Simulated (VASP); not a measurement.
# SrIr2 (Fd-3m) in VASP: further runs

Runs on SrIr2. Level: LDA. Tasks: single point.

Everything below comes from runs of VASP 6.6.1. Logs are shortened: lines on timing, memory, paths and dates and some standing lists are left out, and cuts for length are marked.

### 1 The cell of the first run

It takes space group Fd-3m (No. 227, cubic). Conventional cell: a = 7.635 Å, b = 7.635 Å, c = 7.635 Å, α = 90.00°, β = 90.00°, γ = 90.00°. Within 4.2 Å of Sr (site symmetry -43m) lie 12 Ir at 3.17 Å and 4 Sr at 3.31 Å. Ir (site symmetry -3m) has 6 Ir at 2.70 Å and 6 Sr at 3.17 Å within 3.6 Å.

### 2 Single point, LDA

Contents of INCAR:

```
SYSTEM = SrIr2
ALGO = Normal
EDIFF = 1E-6
ENCUT = 500
GGA = CA
GGA_COMPAT = .False.
ISIF = 2
ISMEAR = -1
LASPH = .True.
LCHARG = .False.
LREAL = .False.
LWAVE = .False.
NBANDS = 37
NELM = 120
PREC = Accurate
SIGMA = 0.01
```

Contents of KPOINTS:

```
k-points
0
Gamma
  6 6 6
  0 0 0
```

Contents of POSCAR:

```
SrIr2
1.0
    0.0000000000      3.8176455292      3.8176455292
    3.8176455292      0.0000000000      3.8176455292
    3.8176455292      3.8176455292      0.0000000000
Sr Ir
2 4
Direct
    0.0000000000      0.0000000000      0.0000000000
    0.2500000000      0.2500000000      0.2500000000
    0.6250000000      0.6250000000      0.6250000000
    0.1250000000      0.6250000000      0.6250000000
    0.6250000000      0.6250000000      0.1250000000
    0.6250000000      0.1250000000      0.6250000000
```

Potentials or basis: VASP PAW LDA potentials, release 64 (Sr_sv, Ir).

Run with:

```
> cat potpaw_LDA.64/Sr_sv/POTCAR potpaw_LDA.64/Ir/POTCAR > POTCAR
> mpirun -np 1 vasp_std > vasp.out
```

OUTCAR:

```text
SYSTEM = SrIr2
   EDIFF = 1E-6
   ENCUT = 500
   GGA = CA
   ISIF = 2
   ISMEAR = -1
   LASPH = .True.
   LREAL = .False.
   NELM = 120
   PREC = Accurate

 ion  position               nearest neighbor table
   1  0.000  0.000  0.000-   3 3.17   5 3.17   6 3.17   3 3.17   4 3.17   5 3.17   3 3.17   4 3.17
                             6 3.17   4 3.17   5 3.17   6 3.17   2 3.31   2 3.31   2 3.31   2 3.31
   2  0.250  0.250  0.250-   4 3.17   5 3.17   6 3.17   3 3.17   4 3.17   6 3.17   3 3.17   4 3.17
                             5 3.17   3 3.17   5 3.17   6 3.17   1 3.31   1 3.31   1 3.31   1 3.31
   3  0.625  0.625  0.625-   4 2.70   5 2.70   6 2.70   5 2.70   6 2.70   4 2.70   1 3.17   2 3.17
                             1 3.17   2 3.17   1 3.17   2 3.17
   4  0.125  0.625  0.625-   3 2.70   5 2.70   6 2.70   3 2.70   5 2.70   6 2.70   2 3.17   1 3.17
                             1 3.17   2 3.17   2 3.17   1 3.17
   5  0.625  0.625  0.125-   3 2.70   3 2.70   4 2.70   6 2.70   6 2.70   4 2.70   1 3.17   2 3.17
                             1 3.17   2 3.17   1 3.17   2 3.17
   6  0.625  0.125  0.625-   3 2.70   5 2.70   3 2.70   4 2.70   5 2.70   4 2.70   2 3.17   1 3.17
                             2 3.17   2 3.17   1 3.17   1 3.17

  LATTYP: Found a face centered cubic cell.
 ALAT       =     7.6352910584

  Lattice vectors:

 A1 = (   0.0000000000,   3.8176455292,   3.8176455292)
 A2 = (   3.8176455292,   0.0000000000,   3.8176455292)
 A3 = (   3.8176455292,   3.8176455292,   0.0000000000)

Analysis of symmetry for initial positions (statically):
=====================================================================
 Subroutine PRICEL returns:
 Original cell was already a primitive cell.

 Routine SETGRP: Setting up the symmetry group for a
 face centered cubic supercell.

 Subroutine GETGRP returns: Found 48 space group operations
 (whereof 24 operations were pure point group operations)
 out of a pool of 48 trial point group operations.

The static configuration has the point symmetry T_d .
 The point group associated with its full space group is O_h .

Analysis of symmetry for dynamics (positions and initial velocities):
=====================================================================
 Subroutine PRICEL returns:
 Original cell was already a primitive cell.

 Routine SETGRP: Setting up the symmetry group for a
 face centered cubic supercell.

 Subroutine GETGRP returns: Found 48 space group operations
 (whereof 24 operations were pure point group operations)
 out of a pool of 48 trial point group operations.

The dynamic configuration has the point symmetry T_d .
 The point group associated with its full space group is O_h .

 Subroutine INISYM returns: Found 48 space group operations
 (whereof 24 operations are pure point group operations),
[... 101 lines left out ...]
   ISIF   =      2    stress and relaxation
   ISYM   =      2    0-nonsym 1-usesym 2-fastsym
   POTIM  = 0.5000    time-step for ionic-motion
   TEBEG  =    0.0;   TEEND  =   0.0 temperature during run
   PSTRESS=    0.0 pullay stress
   NELECT =      56.0000    total number of electrons
   NUPDOWN=      -1.0000    fix difference up-down
   EMIN   =  10.00;   EMAX   =-10.00  energy-range for DOS
   EFERMI =   0.00;   METHOD = LEGACY
   ISMEAR =    -1;   SIGMA  =   0.01  broadening in eV -4-tet -1-fermi 0-gaus
   EFERMI_NEDOS =   21; number of points for ismear=-14 and -15
   IALGO  =     38    algorithm
   IMIX   =      4    mixing-type and parameters
     AMIX     =   0.40;   BMIX     =  1.00
     AMIX_MAG =   1.60;   BMIX_MAG =  1.00
  volume/ion in A,a.u.               =      18.55       125.16
  Fermi-wavevector in a.u.,A,eV,Ry     =   1.302163  2.460731 23.070414  1.695628
  Thomas-Fermi vector in A             =   2.433249
   LORBIT       =      0    0 simple, 1 ext, 2 COOP (PROOUT), +10 PAW based schemes
   GGA     = CA    functional components
   LHFCALC =     F    Hartree Fock is set to
   AEXX    =    0.0000 exact exchange contribution
   IVDW    =     0    specifies the selected vdW correction
   LEPSILON=     F    determine dielectric tensor
   LRPA    =     F    only Hartree local field effects (RPA)
 non-spin polarized calculation
  energy-cutoff  :      500.00
  volume of cell :      111.28
 maximum number of plane-waves:      2838
   NGX = 19   NGY = 19   NGZ = 19

 number of electron      56.0000003 magnetization

 Free energy of the ion-electron system (eV)
  ---------------------------------------------------
  ext. energy  EPLUGINS =         0.00000000
  ---------------------------------------------------
  free energy    TOTEN  =       -46.81936306 eV

  energy without entropy =      -46.81720553  energy(sigma->0) =      -46.81828430

 E-fermi :   6.1202     XC(G=0): -12.2375

 val. band max:        6.1059130861   @ k =   0.3333   0.1667   0.0000
 cond. band min:       6.1491179389   @ k =   0.5000   0.0000   0.0000
 fundamental gap:      0.0432048529
 Fermi energy:         6.1202471796

 k-point     1 :       0.0000    0.0000    0.0000
  band No.  band energies     occupation
      1     -27.6906      2.00000
      2     -27.4506      2.00000
      3     -10.2315      2.00000
      4     -10.2315      2.00000
      5     -10.2315      2.00000
      6      -9.6377      2.00000
[... 629 lines left out ...]
     36      10.5432      0.00000
     37      11.7031      0.00000

------------------------ aborting loop because EDIFF is reached ----------------------------------------

  FORCE on cell =-STRESS in cart. coord.  units (eV):
  Direction    XX          YY          ZZ          XY          YZ          ZX
  --------------------------------------------------------------------------------------
  -------------------------------------------------------------------------------------
  Total       -1.7852614     -1.7852614     -1.7852614      0.0000000      0.0000000     -0.0000000
  in kB      -25.7036978    -25.7036978    -25.7036978      0.0000000      0.0000000     -0.0000000
  external PRESSURE =     -25.7036978 kB  Pullay stress =       0.0000000 kB

 VOLUME and BASIS-vectors are now :
 -----------------------------------------------------------------------------
  energy-cutoff  :      500.00
  volume of cell :      111.28
      direct lattice vectors                 reciprocal lattice vectors
     0.000000000  3.817645529  3.817645529    -0.130970777  0.130970777  0.130970777
     3.817645529  0.000000000  3.817645529     0.130970777 -0.130970777  0.130970777
     3.817645529  3.817645529  0.000000000     0.130970777  0.130970777 -0.130970777

 POSITION                                       TOTAL-FORCE (eV/Angst)
 -----------------------------------------------------------------------------------
      0.00000      0.00000      0.00000        -0.000000     -0.000000     -0.000000
      1.90882      1.90882      1.90882         0.000000      0.000000      0.000000
      4.77206      4.77206      4.77206         0.000000      0.000000      0.000000
      4.77206      2.86323      2.86323         0.000000      0.000000     -0.000000
      2.86323      2.86323      4.77206         0.000000      0.000000     -0.000000
      2.86323      4.77206      2.86323         0.000000      0.000000      0.000000
 -----------------------------------------------------------------------------------
    total drift:                                0.000000      0.000000      0.000000

  FREE ENERGIE OF THE ION-ELECTRON SYSTEM (eV)
  ---------------------------------------------------
  free  energy   TOTEN  =       -46.8193630619 eV

  energy  without entropy=      -46.8172055304  energy(sigma->0) =      -46.81828430
```

OSZICAR:

```text
N       E                     dE             d eps       ncg     rms          rms(c)
DAV:   1     0.561254631818E+03    0.56125E+03   -0.24907E+04  1184   0.145E+03
DAV:   2    -0.270319356292E+01   -0.56396E+03   -0.54211E+03  1184   0.446E+02
DAV:   3    -0.473831023659E+02   -0.44680E+02   -0.42442E+02  1689   0.116E+02
DAV:   4    -0.505870872441E+02   -0.32040E+01   -0.31807E+01  1918   0.267E+01
DAV:   5    -0.506834195636E+02   -0.96332E-01   -0.96288E-01  1721   0.357E+00    0.607E+01
DAV:   6    -0.473145747067E+02    0.33688E+01   -0.20401E+01  1756   0.288E+01    0.136E+01
DAV:   7    -0.469155776405E+02    0.39900E+00   -0.19091E+00  1718   0.940E+00    0.127E+01
DAV:   8    -0.468272176491E+02    0.88360E-01   -0.23658E-01  1708   0.254E+00    0.243E+00
DAV:   9    -0.468196062961E+02    0.76114E-02   -0.38401E-02  1714   0.133E+00    0.554E-01
DAV:  10    -0.468193528322E+02    0.25346E-03   -0.32491E-03  1650   0.317E-01    0.178E-01
DAV:  11    -0.468193654869E+02   -0.12655E-04   -0.15592E-04  1706   0.783E-02    0.679E-02
DAV:  12    -0.468193632249E+02    0.22621E-05   -0.17571E-05  1699   0.261E-02    0.146E-02
DAV:  13    -0.468193630619E+02    0.16303E-06   -0.37649E-07   722   0.405E-03
   1 F= -.46819363E+02 E0= -.46818284E+02  d E =-.215753E-02
```

Run time: 77 s. Hardware: 1 thread of Intel Xeon 8481C, shared host; peak memory 0.23 GiB.

What came out:

```
Free energy            : -46.8194 eV
Pressure               : -2.6 GPa
Band gap on the k mesh : zero (bands 28 and 29 overlap by 1.02 eV)
```

Caveat: spin-orbit coupling is left out, which moves the levels of the heavy elements.

### 3 Single point, LDA

This run uses another cell than the first one, of 19.02 Å³/atom.

Contents of INCAR:

```
PREC = Accurate ; ENCUT = 500
EDIFF = 1E-6 ; ISMEAR = -1
SIGMA = 0.01 ; LREAL = False
LASPH = True ; NELM = 120
ALGO = Normal ; ISIF = 2
LWAVE = False ; LCHARG = False
GGA = CA ; NBANDS = 37
GGA_COMPAT = False
```

Contents of KPOINTS:

```
regular mesh
0
Gamma
  6 6 6
```

Changes to POSCAR since step 2:

```diff
@@ -2,5 +2,5 @@
 1.0
-    0.0000000000      3.8176455292      3.8176455292
-    3.8176455292      0.0000000000      3.8176455292
-    3.8176455292      3.8176455292      0.0000000000
+    0.0000000000      3.8500000000      3.8500000000
+    3.8500000000      0.0000000000      3.8500000000
+    3.8500000000      3.8500000000      0.0000000000
 Sr Ir
```

Potentials or basis: VASP PAW LDA potentials, release 64 (Sr_sv, Ir).

Run with:

```
> cat potpaw_LDA.64/Sr_sv/POTCAR potpaw_LDA.64/Ir/POTCAR > POTCAR
> mpirun -np 1 vasp_std > vasp.out
```

It took 88 s on 1 thread of Intel Xeon 6975P-C (Granite Rapids), shared host; peak memory 0.22 GiB.

The run converged. Its results:

* Free energy: -46.7389 eV
* Pressure: -6.5 GPa
* Band gap on the k mesh: zero (bands 28 and 29 overlap by 1.06 eV)

Levels at points of the mesh, in eV from the Fermi level:
| k point | band 24 | band 25 | band 26 | band 27 | band 28 | band 29 | band 30 | band 31 | band 32 | band 33 |
| --- | --- | --- | --- | --- | --- | --- | --- | --- | --- | --- |
| (0.00, 0.00, 0.00) | -0.24 | -0.17 | -0.17 | 0.89 | 0.89 | 1.32 | 1.43 | 1.43 | 1.43 | 2.24 |
| (0.50, 0.00, 0.00) | -1.64 | -0.39 | -0.39 | -0.34 | 0.02 | 0.02 | 1.94 | 2.24 | 2.61 | 2.61 |
| (0.50, 0.50, 0.00) | -1.95 | -1.54 | -1.54 | -0.29 | -0.29 | -0.17 | -0.17 | 1.89 | 1.89 | 3.95 |

Caveat: the cell stands under tension; spin-orbit coupling is left out, which moves the levels of the heavy elements.

### 4 Single point, LDA

This run uses another cell than the first one, of 20.45 Å³/atom.

Contents of INCAR:

```
SYSTEM = SrIr2
ALGO = Normal
EDIFF = 1E-6
ENCUT = 500
GGA = CA
GGA_COMPAT = .False.
ISIF = 2
ISMEAR = -1
LASPH = .True.
LCHARG = .True.
LELF = .True.
LREAL = .False.
LVHAR = .True.
LWAVE = .False.
NBANDS = 37
NELM = 120
PREC = Accurate
SIGMA = 0.01
```

Contents of KPOINTS:

```
k-points
0
Gamma
  6 6 6
  0 0 0
```

Changes to POSCAR since step 3:

```diff
@@ -2,5 +2,5 @@
 1.0
-    0.0000000000      3.8500000000      3.8500000000
-    3.8500000000      0.0000000000      3.8500000000
-    3.8500000000      3.8500000000      0.0000000000
+    0.0000000000      3.9439392579      3.9439392579
+    3.9439392579      0.0000000000      3.9439392579
+    3.9439392579      3.9439392579      0.0000000000
 Sr Ir
```

Run with:

```
> cat potpaw_LDA.64/Sr_sv/POTCAR potpaw_LDA.64/Ir/POTCAR > POTCAR
> mpirun -np 1 vasp_std > vasp.out
```

Run time: 1.8 min. Hardware: 1 thread of Intel Xeon (Emerald Rapids), shared host; peak memory 0.24 GiB.

Results (log left out):

```
Free energy            : -46.1413 eV
Pressure               : -15.3 GPa
Band gap on the k mesh : zero (bands 28 and 29 overlap by 1.18 eV)
```

Levels at points of the mesh, in eV from the Fermi level:
```csv
k point,band 24,band 25,band 26,band 27,band 28,band 29,band 30,band 31,band 32,band 33
"(0.00, 0.00, 0.00)",-0.21,-0.15,-0.15,1.03,1.03,1.25,1.40,1.40,1.40,1.98
"(0.50, 0.00, 0.00)",-1.49,-0.35,-0.35,-0.30,0.01,0.01,1.83,1.97,2.57,2.57
"(0.50, 0.50, 0.00)",-1.75,-1.41,-1.41,-0.26,-0.26,-0.15,-0.15,1.79,1.79,3.56
```

Caveat: the cell stands under tension; spin-orbit coupling is left out, which moves the levels of the heavy elements.

(Continued in part 2 of 2.)

The gap in the log of VASP goes by the Fermi energy; the results here count the filled bands.